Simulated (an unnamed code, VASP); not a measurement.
**Au3Br2: VASP beside the unnamed code**

```
CELL_PARAMETERS angstrom
3.74042 0.00000 0.00000
-1.87021 3.23930 0.00000
0.00000 0.00000 9.58476
ATOMIC_POSITIONS crystal
Au 0.00000 0.00000 0.00000
Au 0.33333 0.66667 0.58893
Au 0.66667 0.33333 0.41107
Br 0.33333 0.66667 0.19263
Br 0.66667 0.33333 0.80737
```

Alike in both runs: functional PBE; k mesh 12 × 12 × 4; occupations gaussian, width 0.1 eV; no spin polarisation.

The unnamed code relaxed the structure, and its values are those at the end. VASP's run is a single point on that final structure, the one shown.

```csv
,VASP,unnamed code
version,VASP 6.6.1,unnamed code
potentials or method,"VASP PAW PBE potentials, release 64 (Au, Br)","scalar-relativistic, plane waves, PAW"
plane-wave cutoff (eV),520,420
valence electrons in the cell,47,71
```

VASP gave:

- gap on the k mesh at the Fermi level (eV): none
- pressure (GPa): -0.1

Task: Which values does the unnamed code return?

Result: gap on the k mesh at the Fermi level (eV): none; pressure (GPa): 0.0.

A gap of «none» marks a metal or a gap that the smearing closes. With one functional, cell and mesh, what is left measures potentials, basis and numerics. VASP's potentials hold 47 valence electrons a cell and the unnamed code's 71, so a difference there can come from the potentials and not from the codes.

Neither program's run includes spin-orbit coupling.

Cost of the runs:

- unnamed code: 68 s of wall time on 1 thread of an Intel Xeon Platinum 8488C (Sapphire Rapids), started by `dft run input.yaml --threads 1 --pin off --max-ram 2560MiB --backend cpu --events-out ev --progress --plain --runs-dir out`.

Each time is that of a single run on a host shared with other jobs, which can slow it. The unnamed code's time covers its whole relaxation, of 5 steps. The unnamed code was a development build. These times show the scale of the cost.
